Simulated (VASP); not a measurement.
Here is a VASP 6.6.1 calculation.

File INCAR:

```
SYSTEM = CoPdO2
  PREC = Accurate
  ENCUT = 520
  EDIFF = 1E-6
  ISMEAR = -1
  SIGMA = 0.1
  LREAL = .FALSE.
  LASPH = .TRUE.
  NELM = 80
  ALGO = Normal
  ISIF = 2
  LWAVE = .FALSE.
  LCHARG = .TRUE.
  GGA = PE
  LELF = .TRUE.
  LVHAR = .TRUE.
  NBANDS = 24
```

Contents of KPOINTS:

```
regular mesh
0
G
  7 7 7
  0 0 0
```

Contents of POSCAR:

```
CoPdO2
1.0
    1.4130520000      2.4474760000      0.0000000000
   -1.4130520000      2.4474760000      0.0000000000
    0.0000000000     -1.6316500000      5.9204150000
Pd Co O
1 1 2
Direct
    0.0000000000      0.0000000000      0.0000000000
    0.5000000000      0.5000000000      0.5000000000
    0.1121500000      0.1121500000      0.3364500000
    0.8878500000      0.8878500000      0.6635500000
```

Potentials or basis: VASP PAW PBE potentials, release 64 (Pd, Co, O).

Command:

```console
$ cat potpaw_PBE.64/Pd/POTCAR potpaw_PBE.64/Co/POTCAR potpaw_PBE.64/O/POTCAR > POTCAR
$ mpirun -np 1 vasp_std > vasp.out
```

Task: Estimate the pressure.

Result: 6.7 GPa.

Task: Estimate the largest force.

Result: 0.123 eV/Å.

Forces in eV/Å, atoms in the order of the input:
```
Pd   0.000  0.000  0.000
Co   0.000  0.000  0.000
O    0.000  0.000  0.123
O    0.000  0.000 -0.123
```

Caveat: the k points lie up to 0.37 Å⁻¹ apart; an odd number of electrons without spin polarisation forces a metal; a magnetic or distorted state may lie lower; the run has no spin polarisation; semilocal functionals often make such compounds metallic where correlation or magnetic order opens a gap, which also shifts bond lengths. Spin polarisation is off, so any magnetic state and its effect on volume and gap are missing.

Run time: the PBE single point behind this (4 atoms in its input) took 1.7 min of wall time on one MPI rank of Intel Xeon 8259CL. The host was shared with other jobs.
